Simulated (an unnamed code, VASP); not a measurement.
## One calculation of Ta2S, two programs

```
CELL_PARAMETERS angstrom
2.80481 0.00000 0.00000
0.00000 2.80481 0.00000
0.00000 0.00000 7.53372
ATOMIC_POSITIONS crystal
Ta 0.50000 0.50000 0.18593
Ta 0.50000 0.50000 0.81407
S 0.50000 0.50000 0.50000
```

Alike in both runs: task relaxation of cell and atoms; functional LDA; k mesh 7 × 7 × 3; occupations fermi-dirac, width 0.05 eV; no spin polarisation.

```csv
,VASP,unnamed code
version,VASP 6.6.1,unnamed code
potentials or method,"VASP PAW LDA potentials, release 64 (Ta_pv, S)",unnamed-code PAW
plane-wave cutoff (eV),600,420
valence electrons in the cell,28,32
```

The unnamed code gave:

| Item | Value |
| --- | --- |
| gap on the k mesh at the Fermi level, each at its own relaxed structure (eV) | none |
| relaxed volume (Å³/atom) | 18.38 |
| relaxed length of the cell vector where the two differ most (Å) | 2.728 |

Which values does VASP return?

gap on the k mesh at the Fermi level, each at its own relaxed structure (eV): none; relaxed volume (Å³/atom): 18.45; relaxed length of the cell vector where the two differ most (Å): 2.731.

LDA's correlation is that of Perdew and Zunger in VASP and of Perdew and Wang (1992) in the unnamed code. A gap of «none» marks a metal or a gap that the smearing closes. VASP's potentials hold 28 valence electrons a cell and the unnamed code's 32, so a difference there can come from the potentials and not from the codes.

Neither program's run includes spin-orbit coupling. Noted on the unnamed code's run: the plane-wave basis is chosen anew once the cell has moved, so the energies of steps on either side of that aren't comparable.

Cost of the runs:

- unnamed code: 4.8 s of wall time on 2 threads of an Arm Neoverse V2, started by `dft run input.yaml --threads 2 --pin off --max-ram 5632MiB --backend cpu --events-out ev --progress --plain --runs-dir out`.

Each time is that of a single run on a host shared with other jobs, which can slow it. The unnamed code's time covers its whole relaxation, of 7 steps. The unnamed code was a development build. These times show the scale of the cost.
